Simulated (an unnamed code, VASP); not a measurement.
**MnCd2Sb2: VASP beside the unnamed code**

The input INCAR:

```
SYSTEM = MnCd2Sb2
  ALGO = Normal
  EDIFF = 1E-6
  ENCUT = 520
  GGA = PE
  ISIF = 2
  ISMEAR = -1
  LASPH = .TRUE.
  LCHARG = .FALSE.
  LREAL = .FALSE.
  LWAVE = .FALSE.
  NBANDS = 32
  NELM = 100
  PREC = Accurate
  SIGMA = 0.1
```

The input KPOINTS:

```
k-points
0
G
  9 9 5
  0 0 0
```

Contents of POSCAR:

```
MnCd2Sb2
1.0
    2.2766280000      3.9432320000      0.0000000000
   -2.2766280000      3.9432320000      0.0000000000
    0.0000000000      0.0000000000      7.5632980000
Mn Cd Sb
1 2 2
Direct
    0.0000000000      0.0000000000      0.0000000000
    0.3333000000      0.3334000000      0.6308000000
    0.6667000000      0.6666000000      0.3692000000
    0.3333000000      0.3334000000      0.2508000000
    0.6667000000      0.6666000000      0.7492000000
```

Input for the unnamed code:

```yaml
crystal:
  lattice:
    - [2.276628, 3.943232, 0.0]
    - [-2.276628, 3.943232, 0.0]
    - [0.0, 0.0, 7.563298]
  atoms:
    - { symbol: Mn, position: [0.0, 0.0, 0.0] }
    - { symbol: Cd, position: [0.3333, 0.3334, 0.6308] }
    - { symbol: Cd, position: [0.6667, 0.6666, 0.3692] }
    - { symbol: Sb, position: [0.3333, 0.3334, 0.2508] }
    - { symbol: Sb, position: [0.6667, 0.6666, 0.7492] }
  symmetry: { tolerance: 0.0003 }
kpoints:
  mp_grid: { grid: [9, 9, 5], shift: [0, 0, 0] }
  band_path:
    path:
      - [0.0, 0.0, 0.0]
      - [0.49999992, 0.50000003, 0.0]
      - [0.33333328, 0.66666677, 0.0]
      - [0.0, 0.0, 0.0]
      - [0.0, 0.0, 0.5]
      - [0.49999992, 0.50000003, 0.5]
      - [0.33333328, 0.66666677, 0.5]
      - [0.0, 0.0, 0.5]
      - [0.49999992, 0.50000003, 0.5]
      - [0.49999992, 0.50000003, 0.0]
      - [0.33333328, 0.66666677, 0.5]
    npoints: 6
magnetization:
  spin_polarized: false
scf:
  occupations: { method: fermi_dirac }
  lower_state_search: "off"
  max_iter: 200
hamiltonian:
  pseudopotentials: { kind: paw }
  xc: pbe
basis:
  ecutwfc: 420
  fft_grid_basis: typed
output:
  forces: true
  stress: true
  eigenvalues: true
  bader: true
  populations: true
  elf: true
  write_potential: true
  volumetric_format: npy
  dos:
    e_range: [-12, 8]
    de: 0.05
    projected: { site_lists: { Cd: [Cd], Mn: [Mn], Sb: [Sb] } }
checkpoint:
  read: saved_state
```

Alike in both runs: task single point; functional PBE; k mesh 9 × 9 × 5; no spin polarisation.

|  | VASP | unnamed code |
| --- | --- | --- |
| version | VASP 6.6.1 | unnamed code |
| potentials or method | VASP PAW PBE potentials, release 64 (Mn_pv, Cd, Sb) | PAW plane waves |
| plane-wave cutoff (eV) | 520 | 420 |
| occupations | fermi-dirac, width 0.1 eV | fermi-dirac |
| valence electrons in the cell | 47 | 85 |

|  | VASP | unnamed code | unnamed code less VASP |
| --- | --- | --- | --- |
| pressure (GPa) | -0.4 | -0.5 | -0.15 |
| traceless stress, the component that is largest in VASP (GPa) | -1.65 | -1.67 | -0.025 |
| rms of the force components (eV/Å) | 0.877 | 0.869 | -0.0077 |

Atom by atom the forces differ by 0.009 eV/Å (rms over components). VASP's potentials hold 47 valence electrons a cell and the unnamed code's 85, so a difference there can come from the potentials and not from the codes. The unnamed code's warnings: structure snapped to symmetry.

Spin-orbit coupling is off throughout.
